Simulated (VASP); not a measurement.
Wanted: the native input for a VASP 6.6.1 run.

```
Task                   : single point
Functional             : PBE
Potentials or basis    : VASP PAW PBE potentials, release 64 (Ru_pv)
Cutoff                 : 500 eV
k mesh                 : 18 × 18 × 10
Occupations            : gaussian, width 0.1 eV
Spin                   : no spin polarisation
Dipole correction      : no
Further INCAR settings : ALGO = Normal; EDIFF = 1e-06; NBANDS = 21
```

The structure of Ru lies in POSCAR:

```
Ru
1.0
    2.7198286991      0.0000000000      0.0000000000
   -1.3599143495      2.3554407473      0.0000000000
    0.0000000000      0.0000000000      4.2967648176
Ru
2
Direct
    0.3333333333      0.6666666667      0.2500000000
    0.6666666667      0.3333333333      0.7500000000
```

One way to write it, as run:

INCAR

```
PREC = Accurate ; ENCUT = 500
EDIFF = 1E-6 ; ISMEAR = 0
SIGMA = 0.1 ; LREAL = False
LASPH = True ; NELM = 120
ALGO = Normal ; ISIF = 2
LWAVE = False ; LCHARG = False
GGA = PE ; NBANDS = 21
GGA_COMPAT = False
```

KPOINTS

```
regular mesh
0
Gamma
  18 18 10
```

Potentials or basis: VASP PAW PBE potentials, release 64 (Ru_pv).

Run with:

```console
$ cat potpaw_PBE.64/Ru_pv/POTCAR > POTCAR
$ mpirun -np 1 vasp_std > vasp.out
```

It gave:

| Property | Result |
| --- | --- |
| Pressure | 0.0 GPa |
| Band gap on the k mesh | zero (bands 14 and 15 overlap by 3.07 eV) |

Run time: 80 s on 1 thread of Intel Xeon 8481C (shared host), peak memory 0.21 GiB.
